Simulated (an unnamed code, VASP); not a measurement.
Ge in VASP and in the unnamed code

```
CELL_PARAMETERS angstrom
3.75911 0.00000 0.00000
-1.87956 3.25549 0.00000
0.00000 0.00000 2.32439
ATOMIC_POSITIONS crystal
Ge 0.00000 0.00000 0.00000
Ge 0.33333 0.66667 0.50000
Ge 0.66667 0.33333 0.50000
```

Alike in both runs: task relaxation of cell and atoms; functional r2SCAN; k mesh 6 × 6 × 8; occupations gaussian, width 0.1 eV; no spin polarisation.

```csv
,VASP,unnamed code
version,VASP 6.6.1,unnamed code
potentials or method,"VASP PAW PBE potentials, release 64 (Ge_d), cutoff 600 eV","scalar-relativistic, plane waves, PAW"
valence electrons in the cell,42,42
```

VASP gave:

```
gap on the k mesh at the Fermi level, each at its own relaxed structure (eV) : none
relaxed volume (Å³/atom)                                                     : 18.66
relaxed length of the cell vector where the two differ most in proportion (Å)              : 2.820
```

Question: Which values does the unnamed code return?

Answer: gap on the k mesh at the Fermi level, each at its own relaxed structure (eV): none; relaxed volume (Å³/atom): 18.76; relaxed length of the cell vector where the two differ most in proportion (Å): 2.826.

VASP's potentials were made for PBE, not for r2SCAN. A gap of «none» marks a metal or a gap that the smearing closes.

Noted on VASP's run: the volume moved by over 15 %.

How long it took:

- unnamed code: 26 s of wall time on 1 thread of an Intel Xeon 6975P-C (Granite Rapids), started by `dft run input.yaml --threads 1 --pin off --max-ram 2560MiB --backend cpu --events-out ev --progress --plain --runs-dir out`.

Each run was timed once on a host shared with other jobs, which can slow it. The unnamed code's time covers its whole relaxation, of 11 steps. The unnamed code was a development build. These times show the scale of the cost.
